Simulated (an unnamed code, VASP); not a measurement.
**HfH8 in VASP and in the unnamed code**

File INCAR:

```
SYSTEM = HfH8
  PREC = Accurate
  ENCUT = 500
  EDIFF = 1E-7
  ISMEAR = 0
  SIGMA = 0.1
  LREAL = .False.
  LASPH = .True.
  NELM = 120
  ALGO = Normal
  ISIF = 3
  LWAVE = .False.
  LCHARG = .False.
  GGA = PE
  IBRION = 2
  NSW = 100
  EDIFFG = -0.01
  GGA_COMPAT = .False.
  NELMIN = 4
```

The input KPOINTS:

```
regular mesh
0
Gamma
  12 12 8
  0 0 0
```

The input POSCAR:

```
HfH8
1.0
    3.5967565671      0.0000000000      0.0000000000
   -1.7983782836      3.1148825584      0.0000000000
    0.0000000000      0.0000000000      5.7647880934
Hf H
1 8
Direct
    0.0000000000      0.0000000000      0.5000000000
    0.6187689162      0.7389110341      0.0000000000
    0.2610889659      0.8798578821      0.0000000000
    0.1201421179      0.3812310838      0.0000000000
    0.7389110341      0.6187689162      0.0000000000
    0.8798578821      0.2610889659      0.0000000000
    0.3812310838      0.1201421179      0.0000000000
    0.3333333333      0.6666666667      0.5000000000
    0.6666666667      0.3333333333      0.5000000000
```

Input for the unnamed code:

```yaml
crystal:
  lattice:
    - [3.5967565671, 0.0, 0.0]
    - [-1.7983782836, 3.1148825584, 0.0]
    - [0.0, 0.0, 5.7647880934]
  atoms:
    - { symbol: Hf, position: [0.0, 0.0, 0.5] }
    - { symbol: H, position: [0.6187689162, 0.7389110341, 0.0] }
    - { symbol: H, position: [0.2610889659, 0.8798578821, 0.0] }
    - { symbol: H, position: [0.1201421179, 0.3812310838, 0.0] }
    - { symbol: H, position: [0.7389110341, 0.6187689162, 0.0] }
    - { symbol: H, position: [0.8798578821, 0.2610889659, 0.0] }
    - { symbol: H, position: [0.3812310838, 0.1201421179, 0.0] }
    - { symbol: H, position: [0.3333333333, 0.6666666667, 0.5] }
    - { symbol: H, position: [0.6666666667, 0.3333333333, 0.5] }
basis:
  ecutwfc: 420
kpoints:
  mp_grid: { grid: [12, 12, 8] }
hamiltonian:
  xc: pbe
scf:
  occupations: { method: gaussian, width: 0.1 }
output:
  forces: true
  stress: true
  eigenvalues: true
relax:
  adjacent_minimum: "off"
  f_tol: 0.01
  max_steps: 80
  cell: { stress_tol: 0.05 }
```

Alike in both runs: task relaxation of cell and atoms; functional PBE; k mesh 12 × 12 × 8; occupations gaussian, width 0.1 eV; no spin polarisation.

```csv
,VASP,unnamed code
version,VASP 6.6.1,unnamed code
potentials or method,"VASP PAW PBE potentials, release 64 (Hf_pv, H)","scalar-relativistic, plane waves, PAW"
plane-wave cutoff (eV),500,420
valence electrons in the cell,18,34
```

|  | VASP | unnamed code | unnamed code less VASP |
| --- | --- | --- | --- |
| gap on the k mesh at the Fermi level, each at its own relaxed structure (eV) | none | none | - |
| relaxed volume (Å³/atom) | 7.10 | 7.33 | +0.227 |
| relaxed length of the cell vector where the two differ most in proportion (Å) | 5.773 | 5.917 | +0.1445 |

A gap of «none» marks a metal or a gap that the smearing closes. VASP's potentials hold 18 valence electrons a cell and the unnamed code's 34, so a difference there can come from the potentials and not from the codes.

Spin-orbit coupling is off throughout.

Time and hardware:

- unnamed code: 119 s of wall time on 1 thread of an Intel Xeon at 2.7 GHz, started by `dft run input.yaml --threads 1 --pin off --max-ram 2560MiB --backend cpu --events-out ev --progress --plain --runs-dir out`.

Each run was timed once on a shared host, so it is rough. The unnamed code's time covers its whole relaxation, of 10 steps. The unnamed code was a development build.
